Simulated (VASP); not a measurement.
# H5CF in VASP: further runs, part 2 of 3

VASP 6.6.1. Earlier steps stand in the parts before.

## Step 3: Single point, PBE

File INCAR:

```
PREC = Accurate
ENCUT = 520
EDIFF = 1E-6
ISMEAR = -1
SIGMA = 0.02
LREAL = Auto
LASPH = T
NELM = 80
ALGO = Normal
ISIF = 2
LWAVE = F
LCHARG = F
GGA = PE
NBANDS = 52
```

File KPOINTS:

```
Automatic mesh
0
Gamma
  1 1 1
```

File POSCAR:

```
H5CF
1.0
    7.2936330000      0.0000000000      0.0000000000
    0.0000000000      7.2936330000      0.0000000000
    0.0000000000      0.0000000000      7.2936330000
F H C
4 20 4
Direct
    0.6578203208      0.5109524979      0.8027823720
    0.3655928397      0.4218062521      0.6726551775
    0.3166186179      0.0691562079      0.7303493335
    0.4360241323      0.7803929811      0.0636308408
    0.7062461190      0.6363769606      0.7829157294
    0.4895502694      0.4596474761      0.7016667825
    0.3330987452      0.1852437599      0.6814299540
    0.4211755650      0.8405961748     -0.0530462665
    0.4898244812      0.1752898727      0.3270660863
    0.6005649037      0.3355803617      0.1931821905
    0.3755467269      0.2444735018      0.1295102180
    0.5898569341      0.1270560227      0.1045980789
    0.7694656422      0.5797385199      0.3444511124
    0.9788537482      0.5736647292      0.2506158454
    0.8619984033      0.7854933200      0.3061300178
    0.7883039906      0.6441782854      0.1056263730
   -0.1451951312      0.2717575727     -0.1145108343
    0.0642752384      0.1332943404     -0.1152923379
    0.0178923179      0.2654232808      0.0937118717
    0.0834700622      0.3735998233     -0.1190764602
    0.6962099683      1.0384125442      0.8076084991
    0.7679163457      0.8938481001      0.6006882990
    0.5540311666      0.8661252904      0.7174750909
    0.7681631363      0.8045921696      0.8217715369
    0.5079087473      0.2174636426      0.1817338492
    0.8582417020      0.6521578478      0.2486278100
   -0.0028380918      0.2714559397     -0.0609709866
    0.6928097424      0.9001412602      0.7325841594
```

Potentials or basis: VASP PAW PBE potentials, release 64 (F, H, C).

Launch:

```console
$ cat potpaw_PBE.64/F/POTCAR potpaw_PBE.64/H/POTCAR potpaw_PBE.64/C/POTCAR > POTCAR
$ mpirun -np 1 vasp_gam > vasp.out
```

OUTCAR:

```text
PREC = Accurate
   ENCUT = 520
   EDIFF = 1E-6
   ISMEAR = -1
   LREAL = Auto
   LASPH = T
   NELM = 80
   ISIF = 2
   GGA = PE

 ion  position               nearest neighbor table
   1  0.658  0.511  0.803-   5 0.99
   2  0.366  0.422  0.673-   6 0.97
   3  0.317  0.069  0.730-   7 0.93
   4  0.436  0.780  0.064-   8 0.96
   5  0.706  0.636  0.783-   1 0.99
   6  0.490  0.460  0.702-   2 0.97
[... 16 lines left out ...]
  23  0.554  0.866  0.717-  28 1.05
  24  0.768  0.805  0.822-  28 1.10
  25  0.508  0.217  0.182-  12 1.05  11 1.06  10 1.10   9 1.11
  26  0.858  0.652  0.249-  14 1.05  15 1.06  13 1.09  16 1.16
  27  0.997  0.271  0.939-  20 1.06  17 1.11  19 1.14  18 1.19
  28  0.693  0.900  0.733-  23 1.05  24 1.10  22 1.11  21 1.15

  LATTYP: Found a simple cubic cell.
 ALAT       =     7.2936330000

  Lattice vectors:

 A1 = (   7.2936330000,   0.0000000000,   0.0000000000)
 A2 = (   0.0000000000,   7.2936330000,   0.0000000000)
 A3 = (   0.0000000000,   0.0000000000,   7.2936330000)

[... 205 lines left out ...]
 cond. band min:       0.2027426609   @ k =   0.0000   0.0000   0.0000
 fundamental gap:      6.2519880632
 Fermi energy:        -5.5695328533

 k-point     1 :       0.0000    0.0000    0.0000
  band No.  band energies     occupation
      1     -28.8864      2.00000
      2     -27.9290      2.00000
      3     -27.5845      2.00000
      4     -27.4013      2.00000
      5     -16.3538      2.00000
      6     -14.9940      2.00000
[... 36 lines left out ...]
     43       4.4519      0.00000
     44       4.6335      0.00000
 [bands above 44 left out]

------------------------ aborting loop because EDIFF is reached ----------------------------------------

  FORCE on cell =-STRESS in cart. coord.  units (eV):
  Direction    XX          YY          ZZ          XY          YZ          ZX
  --------------------------------------------------------------------------------------
  -------------------------------------------------------------------------------------
  Total        4.7469110      3.0899535     -3.8102706      0.8755908     -1.2998566     -0.7708906
  in kB       19.6015289     12.7594161    -15.7338383      3.6155973     -5.3675277     -3.1832563
  external PRESSURE =       5.5423689 kB  Pullay stress =       0.0000000 kB

 VOLUME and BASIS-vectors are now :
 -----------------------------------------------------------------------------
  energy-cutoff  :      520.00
  volume of cell :      388.00
      direct lattice vectors                 reciprocal lattice vectors
     7.293633000  0.000000000  0.000000000     0.137105884  0.000000000  0.000000000
     0.000000000  7.293633000  0.000000000     0.000000000  0.137105884  0.000000000
     0.000000000  0.000000000  7.293633000     0.000000000  0.000000000  0.137105884

 POSITION                                       TOTAL-FORCE (eV/Angst)
 -----------------------------------------------------------------------------------
      4.79790      3.72670      5.85520         0.647791      0.822231     -0.278213
      2.66650      3.07650      4.90610        -0.254183     -0.268710     -0.413547
      2.30930      0.50440      5.32690        -0.137679     -1.641323      0.366579
      3.18020      5.69190      0.46410        -0.164099      0.442926     -1.068959
      5.15110      4.64150      5.71030        -0.634408     -1.028278      0.158356
      3.57060      3.35250      5.11770        -0.108823      0.021067      0.272397
[... 20 lines left out ...]
      7.27293      1.97990      6.84893         0.759301     -3.403331      0.337417
      5.05310      6.56530      5.34320         1.889374      1.334794      0.409963
 -----------------------------------------------------------------------------------
    total drift:                                0.013272     -0.001685     -0.000752

  FREE ENERGIE OF THE ION-ELECTRON SYSTEM (eV)
  ---------------------------------------------------
  free  energy   TOTEN  =      -127.4205665590 eV

  energy  without entropy=     -127.4205665589  energy(sigma->0) =     -127.42056656
```

OSZICAR:

```text
N       E                     dE             d eps       ncg     rms          rms(c)
DAV:   1     0.510181667532E+03    0.51018E+03   -0.30976E+04   104   0.107E+03
DAV:   2    -0.766281205715E+02   -0.58681E+03   -0.54662E+03   132   0.259E+02
DAV:   3    -0.141204087344E+03   -0.64576E+02   -0.64145E+02   128   0.923E+01
DAV:   4    -0.142476479100E+03   -0.12724E+01   -0.12698E+01   128   0.153E+01
DAV:   5    -0.142500006274E+03   -0.23527E-01   -0.23512E-01   136   0.196E+00    0.199E+01
DAV:   6    -0.129213051331E+03    0.13287E+02   -0.26589E+01   120   0.192E+01    0.914E+00
DAV:   7    -0.127863999083E+03    0.13491E+01   -0.40863E+00   128   0.788E+00    0.548E+00
DAV:   8    -0.127440082724E+03    0.42392E+00   -0.57431E-01   136   0.366E+00    0.892E-01
DAV:   9    -0.127418304197E+03    0.21779E-01   -0.76372E-02   128   0.135E+00    0.460E-01
DAV:  10    -0.127422539135E+03   -0.42349E-02   -0.18582E-02   112   0.606E-01    0.231E-01
DAV:  11    -0.127421041078E+03    0.14981E-02   -0.28294E-03   128   0.359E-01    0.735E-02
DAV:  12    -0.127420740271E+03    0.30081E-03   -0.18738E-03   112   0.256E-01    0.592E-02
DAV:  13    -0.127420638148E+03    0.10212E-03   -0.64949E-04   120   0.149E-01    0.365E-02
DAV:  14    -0.127420581080E+03    0.57067E-04   -0.81467E-05   112   0.541E-02    0.261E-02
DAV:  15    -0.127420567799E+03    0.13281E-04   -0.92735E-05   128   0.616E-02    0.893E-03
DAV:  16    -0.127420567319E+03    0.47989E-06   -0.15815E-05   128   0.207E-02    0.697E-03
DAV:  17    -0.127420566559E+03    0.76053E-06   -0.44668E-06   112   0.121E-02
   1 F= -.12742057E+03 E0= -.12742057E+03  d E =-.382761E-10
```

It took 52 s on 1 thread of Intel Xeon Platinum 8259CL at 2.50GHz (Skylake/Cascade Lake), shared host; peak memory 0.36 GiB.

What came out:

```
Free energy            : -127.4206 eV
Pressure               : 0.6 GPa
Largest force          : 3.503 eV/Å
Band gap on the k mesh : 6.25 eV
```

Forces in eV/Å, atoms in the order of the input:
```
F    0.648  0.822 -0.278
F   -0.254 -0.269 -0.414
F   -0.138 -1.641  0.367
F   -0.164  0.443 -1.069
H   -0.634 -1.028  0.158
H   -0.109  0.021  0.272
H    0.182  1.666 -0.353
H   -0.048 -0.364  1.118
H    0.145 -0.417 -0.510
H   -0.580  0.548 -0.194
H   -0.954  0.447 -0.828
H    0.309 -1.508 -0.676
H   -0.546 -0.361  0.016
H    1.720 -0.303 -0.163
H    0.592  1.328 -0.051
H    0.858  0.293  1.761
H    0.509  0.343  0.619
H   -1.009  1.761  0.787
H   -0.653  0.234 -1.200
H    0.336  1.074 -0.377
H    0.325 -1.337 -0.934
H   -0.409  0.550  0.269
H   -1.540 -0.563 -0.467
H    0.213  0.290  0.545
C    1.090  0.950  2.299
C   -2.538 -0.912 -1.444
C    0.759 -3.403  0.337
C    1.889  1.335  0.410
```

Caveat: the k points lie up to 0.86 Å⁻¹ apart.

## Step 4: Single point, PBE

File INCAR:

```
SYSTEM = H5CF
PREC     = Accurate       ! precision mode
ENCUT    = 520            ! plane-wave cutoff, eV
EDIFF    = 1E-7           ! SCF threshold, eV
ISMEAR   = -1             ! smearing method
SIGMA    = 0.02           ! smearing width, eV
LREAL    = Auto         
LASPH    = .TRUE.         ! aspherical terms in the spheres
NELM     = 80             ! most SCF steps
ALGO     = Normal         ! electronic algorithm
ISIF     = 2              ! what is computed and relaxed
LWAVE    = .FALSE.        ! write WAVECAR
LCHARG   = .FALSE.        ! write CHGCAR
GGA      = PE             ! functional
NBANDS   = 52             ! bands
```

File KPOINTS:

```
regular mesh
0
G
  1 1 1
  0 0 0
```

File POSCAR:

```
H5CF
1.0
    7.2936330000      0.0000000000      0.0000000000
    0.0000000000      7.2936330000      0.0000000000
    0.0000000000      0.0000000000      7.2936330000
F H C
4 20 4
Direct
    0.6521852690      0.5083749073      0.7991490660
    0.3525540701      0.3984434095      0.6875448765
    0.2876070129      0.0671407514      0.7241247263
    0.4152663014      0.7640088280      0.0654680596
    0.6746157916      0.6440960218      0.7896339177
    0.4678875397      0.4428382947      0.7379587100
    0.3022636319      0.1972953671      0.6939065895
    0.3396935382      0.8661801327      0.0897769328
    0.3924107506      0.1935112447      0.2875384599
    0.5866623670      0.3346891734      0.2671096832
    0.4920181753      0.2413200664      0.0542253771
    0.6004140872      0.0937118717      0.2033828683
    0.7953649436      0.5757213175      0.3536783384
    0.9916320166      0.5579523949      0.1982825294
    0.9937023154      0.7303904652      0.3729691362
    0.8130927344      0.7395491383      0.1823645363
   -0.0481241653      0.3737369292     -0.1141132272
    0.0115031837      0.1524343218     -0.1301409051
   -0.0402405770      0.2561960548      0.0932731329
    0.1667893079      0.2979173753     -0.0117773954
    0.6522264008      1.0028746991      0.7340100606
    0.8708554434      0.9419311336      0.6390231041
    0.6698170857      0.8078690003      0.5965065695
    0.7772669670      0.8117490968      0.8190705510
    0.5095677285      0.2125552520      0.2046716636
    0.9015671614      0.6544338055      0.2725390762
    0.0271743862      0.2683436362     -0.0360177157
    0.7444986607      0.8903930318      0.6985956107
```

Potentials or basis: VASP PAW PBE potentials, release 64 (F, H, C).

Launch:

```console
$ cat potpaw_PBE.64/F/POTCAR potpaw_PBE.64/H/POTCAR potpaw_PBE.64/C/POTCAR > POTCAR
$ mpirun -np 1 vasp_gam > vasp.out
```

OUTCAR:

```text
SYSTEM = H5CF
   PREC = Accurate
   ENCUT = 520
   EDIFF = 1E-7
   ISMEAR = -1
   LREAL = Auto
   LASPH = .TRUE.
   NELM = 80
   ISIF = 2
   GGA = PE

 ion  position               nearest neighbor table
   1  0.652  0.508  0.799-   5 1.01
   2  0.353  0.398  0.688-   6 0.97
   3  0.288  0.067  0.724-   7 0.98
   4  0.415  0.764  0.065-   8 0.94
   5  0.675  0.644  0.790-   1 1.01
   6  0.468  0.443  0.738-   2 0.97
[... 16 lines left out ...]
  23  0.670  0.808  0.597-  28 1.10
  24  0.777  0.812  0.819-  28 1.08
  25  0.510  0.213  0.205-   9 1.06  12 1.09  11 1.12  10 1.15
  26  0.902  0.654  0.273-  14 1.10  16 1.11  13 1.13  15 1.14
  27  0.027  0.268  0.964-  20 1.06  19 1.07  18 1.10  17 1.10
  28  0.744  0.890  0.699-  24 1.08  22 1.09  21 1.09  23 1.10

  LATTYP: Found a simple cubic cell.
 ALAT       =     7.2936330000

  Lattice vectors:

 A1 = (   7.2936330000,   0.0000000000,   0.0000000000)
 A2 = (   0.0000000000,   7.2936330000,   0.0000000000)
 A3 = (   0.0000000000,   0.0000000000,   7.2936330000)

[... 206 lines left out ...]
 fundamental gap:      6.2935885878
 Fermi energy:        -5.5829833553

 k-point     1 :       0.0000    0.0000    0.0000
  band No.  band energies     occupation
      1     -28.7373      2.00000
      2     -27.9760      2.00000
      3     -27.7924      2.00000
      4     -26.5752      2.00000
      5     -16.0035      2.00000
      6     -14.9649      2.00000
[... 36 lines left out ...]
     43       4.4042      0.00000
     44       4.6909      0.00000
 [bands above 44 left out]

------------------------ aborting loop because EDIFF is reached ----------------------------------------

  FORCE on cell =-STRESS in cart. coord.  units (eV):
  Direction    XX          YY          ZZ          XY          YZ          ZX
  --------------------------------------------------------------------------------------
  -------------------------------------------------------------------------------------
  Total        0.7782683     -0.8712069     -0.7102327     -0.5910969     -0.9308519     -1.8230392
  in kB        3.2137212     -3.5974948     -2.9327802     -2.4408301     -3.8437881     -7.5279178
  external PRESSURE =      -1.1055179 kB  Pullay stress =       0.0000000 kB

 VOLUME and BASIS-vectors are now :
 -----------------------------------------------------------------------------
  energy-cutoff  :      520.00
  volume of cell :      388.00
      direct lattice vectors                 reciprocal lattice vectors
     7.293633000  0.000000000  0.000000000     0.137105884  0.000000000  0.000000000
     0.000000000  7.293633000  0.000000000     0.000000000  0.137105884  0.000000000
     0.000000000  0.000000000  7.293633000     0.000000000  0.000000000  0.137105884

 POSITION                                       TOTAL-FORCE (eV/Angst)
 -----------------------------------------------------------------------------------
      4.75680      3.70790      5.82870         0.233024      1.453741     -0.013329
      2.57140      2.90610      5.01470        -0.163737      0.244279     -0.221515
      2.09770      0.48970      5.28150         0.130612      0.315448     -0.408343
      3.02880      5.57240      0.47750        -0.098097      0.110235      0.063067
      4.92040      4.69780      5.75930        -0.308161     -1.562400     -0.029829
      3.41260      3.22990      5.38240         0.074435      0.028918     -0.022367
[... 20 lines left out ...]
      0.19820      1.95720      7.03093        -1.458529      0.135863     -1.415316
      5.43010      6.49420      5.09530        -0.866639      0.300623     -0.941514
 -----------------------------------------------------------------------------------
    total drift:                                0.002284     -0.008340     -0.011876

  FREE ENERGIE OF THE ION-ELECTRON SYSTEM (eV)
  ---------------------------------------------------
  free  energy   TOTEN  =      -128.0512522643 eV

  energy  without entropy=     -128.0512522643  energy(sigma->0) =     -128.05125226
```

OSZICAR:

```text
N       E                     dE             d eps       ncg     rms          rms(c)
DAV:   1     0.489730589712E+03    0.48973E+03   -0.31119E+04   104   0.107E+03
DAV:   2    -0.839559181582E+02   -0.57369E+03   -0.55409E+03   140   0.260E+02
DAV:   3    -0.141981046671E+03   -0.58025E+02   -0.57729E+02   128   0.882E+01
[... 11 lines left out ...]
DAV:  15    -0.128051253786E+03    0.48352E-05   -0.14074E-05   120   0.198E-02    0.492E-03
DAV:  16    -0.128051253067E+03    0.71902E-06   -0.66690E-06   120   0.140E-02    0.378E-03
DAV:  17    -0.128051252570E+03    0.49669E-06   -0.15503E-06   120   0.632E-03    0.190E-03
DAV:  18    -0.128051252292E+03    0.27889E-06   -0.42122E-07   112   0.305E-03    0.481E-04
DAV:  19    -0.128051252264E+03    0.27174E-07   -0.45678E-08    88   0.959E-04
   1 F= -.12805125E+03 E0= -.12805125E+03  d E =-.143765E-10
```

stdout:

```text
POSCAR found type information on POSCAR F H C
 POSCAR found :  3 types and      28 ions
 scaLAPACK will be used
 LDA part: xc-table for (Slater+PW92), standard interpolation
 POSCAR, INCAR and KPOINTS ok, starting setup
 FFT: planning ... GRIDC
 FFT: planning ... GRID_SOFT
 FFT: planning ... GRID
 WAVECAR not read
 entering main loop
```

Wall time 56 s (1 thread of Intel Xeon Platinum 8259CL at 2.50GHz (Skylake/Cascade Lake), shared host); peak memory 0.35 GiB.

Results:

| Property | Result |
| --- | --- |
| Free energy | -128.0513 eV |
| Pressure | -0.1 GPa |
| Largest force | 3.031 eV/Å |
| Band gap on the k mesh | 6.29 eV |

Forces on the atoms (eV/Å):
```
F    0.233  1.454 -0.013
F   -0.164  0.244 -0.222
F    0.131  0.315 -0.408
F   -0.098  0.110  0.063
H   -0.308 -1.562 -0.030
H    0.074  0.029 -0.022
H    0.078 -0.689  0.381
H    0.134 -0.108 -0.153
H   -1.357 -0.352  0.330
H   -0.540 -1.109 -0.633
H   -0.541  0.070  0.965
H    0.096 -0.218  0.474
H    0.918  0.212 -0.309
H   -0.448  0.238 -0.072
H   -0.960 -0.216 -0.880
H    0.801  0.100  0.125
H    0.488  0.419  0.330
H    0.175 -0.472  0.613
H   -0.629 -0.527  0.775
H    1.223  0.466 -0.089
H    0.040  0.017  0.239
H    0.255 -0.060 -0.076
H    0.192  0.051 -0.085
H    0.431 -0.134  0.958
C    2.373  1.556 -1.065
C   -0.270 -0.269  1.162
C   -1.459  0.136 -1.415
C   -0.867  0.301 -0.942
```

Caveat: the k points lie up to 0.86 Å⁻¹ apart.

## Step 5: Single point, PBE

Changes to INCAR since step 4:

```diff
@@ -8,3 +8,3 @@
 LASPH    = .TRUE.         ! aspherical terms in the spheres
-NELM     = 80             ! most SCF steps
+NELM     = 60             ! most SCF steps
 ALGO     = Normal         ! electronic algorithm
```

File KPOINTS:

```
Automatic mesh
0
G
  1 1 1
  0 0 0
```

File POSCAR:

```
H5CF
1.0
    7.2936330000      0.0000000000      0.0000000000
    0.0000000000      7.2936330000      0.0000000000
    0.0000000000      0.0000000000      7.2936330000
F H C
4 20 4
Direct
    0.6522949537      0.4901946670      0.8309027888
    0.3770686022      0.4062310237      0.6193209886
    0.2848923164      0.0152187531      0.7271821875
    0.3549945548      0.7812156164      0.0465611582
    0.6536934337      0.6164828968      0.8257064758
    0.4539575819      0.4489669277      0.7121416721
    0.3475634159      0.1263979145      0.7026539449
    0.3138353685      0.8893236059     -0.0133129813
    0.4796512246      0.1506108136      0.2836994952
    0.5443789124      0.3464391477      0.1761262186
    0.4891115306      0.1413013240      0.0411043440
    0.6872843753      0.1447152606      0.1760850868
    0.8669479257      0.5607630655      0.3792348751
    1.0621181515      0.6063096402      0.2453646900
    1.0188201134      0.7588947785      0.4327335911
    0.8747766717      0.7744014540      0.2424306241
   -0.1036794695      0.3079535260     -0.0115717366
   -0.0046067577      0.2250455980     -0.2096623178
    0.0626436784      0.1440160205      0.0354144498
    0.1265487309      0.3608352655     -0.0653583749
    0.6838704388      1.0790507282      0.7233295122
    0.8422825771      0.9146470627      0.6736560504
    0.5961226730      0.8640961233      0.6702558245
    0.7346818794      0.9026777190      0.8847031377
    0.5493147242      0.1973227882      0.1660626467
    0.9576983103      0.6744923963      0.3270112439
    0.0279696003      0.2560726595     -0.0640832902
    0.7108665873      0.9317990088      0.7420033336
```

Launch:

```console
$ cat potpaw_PBE.64/F/POTCAR potpaw_PBE.64/H/POTCAR potpaw_PBE.64/C/POTCAR > POTCAR
$ mpirun -np 1 vasp_gam > vasp.out
```

Wall time 53 s (1 thread of Intel Xeon Platinum 8259CL at 2.50GHz (Skylake/Cascade Lake), shared host); peak memory 0.36 GiB.

The run converged. Its results:

- Free energy: -127.9966 eV
- Pressure: 0.6 GPa
- Largest force: 2.226 eV/Å
- Band gap on the k mesh: 6.43 eV

Forces in eV/Å, atoms in the order of the input:
```
F   -0.264 -1.201 -0.023
F   -0.808 -0.696 -0.692
F    0.197 -0.022  0.058
F   -0.083  0.243 -0.154
H    0.158  1.555  0.048
H    0.881  0.316  0.737
H   -0.236  0.143 -0.125
H    0.091 -0.295 -0.064
H   -0.976 -0.761  1.101
H    0.174  0.153 -0.434
H   -0.198  0.234 -0.060
H    0.633  0.059 -0.019
H    0.395  0.946  0.000
H    0.291  0.202 -0.259
H    0.257 -0.174  0.554
H    0.401 -0.862  0.250
H    0.249  0.359  0.079
H    0.443 -0.657  0.618
H    0.129  0.216 -1.072
H    1.167  1.205  0.274
H   -0.080 -0.020  0.379
H    0.102 -0.444 -0.378
H    0.340 -0.335  0.348
H   -0.396 -0.219  0.684
C    0.322  0.325 -0.444
C   -1.339 -0.115 -0.549
C   -1.979 -0.993  0.230
C    0.129  0.839 -1.088
```

Stress tensor (GPa, compression positive):
```
 1.07  0.52 -0.57
 0.52  0.40  0.81
-0.57  0.81  0.39
```

Levels at points of the mesh, in eV from the valence-band top:
```csv
k point,band 28,band 29,band 30,band 31,band 32,band 33,band 34,band 35,band 36,band 37
"(0.00, 0.00, 0.00)",-0.83,-0.66,-0.57,-0.37,0.00,6.43,8.41,8.73,9.00,9.36
```

Caveat: the k points lie up to 0.86 Å⁻¹ apart.

[end of part 2 of 3]
